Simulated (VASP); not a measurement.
Set up this calculation in VASP 6.6.1, as the native input.

- Task: single point
- Functional: LDA
- Potentials or basis: VASP PAW LDA potentials, release 64 (Sn_d, Pb_d, Se)
- Cutoff: 500 eV
- k mesh: 4 × 4 × 4
- Occupations: gaussian, width 0.1 eV
- Spin: no spin polarisation
- Dipole correction: no
- Further INCAR settings: ALGO = Normal; EDIFF = 1e-06; NBANDS = 50

The structure of Sn3PbSe4 lies in POSCAR:

```
Sn3PbSe4
1.0
    0.0000000000      3.0302058800     -3.0302058800
   -3.0302058800     -6.0604117700     -3.0302058800
   -6.0604117700      3.0302058800      3.0302058800
Sn Pb Se
3 1 4
Direct
    0.7500000000      0.5000000000      0.2500000000
    0.0000000000      0.0000000000      0.0000000000
    0.2500000000      0.5000000000      0.7500000000
    0.5000000000      0.0000000000      0.5000000000
    0.3750000000      0.7500000000      0.1250000000
    0.8750000000      0.7500000000      0.6250000000
    0.1250000000      0.2500000000      0.3750000000
    0.6250000000      0.2500000000      0.8750000000
```

One way to write it, as run:

INCAR

```
PREC = Accurate
ENCUT = 500
EDIFF = 1E-6
ISMEAR = 0
SIGMA = 0.1
LREAL = F
LASPH = T
NELM = 120
ALGO = Normal
ISIF = 2
LWAVE = F
LCHARG = F
GGA = CA
NBANDS = 50
GGA_COMPAT = F
```

KPOINTS

```
regular mesh
0
Gamma
  4 4 4
```

Potentials or basis: VASP PAW LDA potentials, release 64 (Sn_d, Pb_d, Se).

Run with:

```bash
$ cat potpaw_LDA.64/Sn_d/POTCAR potpaw_LDA.64/Pb_d/POTCAR potpaw_LDA.64/Se/POTCAR > POTCAR
$ mpirun -np 1 vasp_std > vasp.out
```

Results of the run:

```yaml
Pressure: -3.4 GPa
Largest_force: 0.264 eV/Å
Band_gap_on_the_k_mesh: 0.39 eV
```

Caveat: the cell stands under tension; spin-orbit coupling is left out, which moves the levels of the heavy elements.

Wall time 3.1 min on 1 thread of Intel(R) Xeon(R) Processor (Emerald Rapids), on a shared host, peak memory 0.37 GiB.
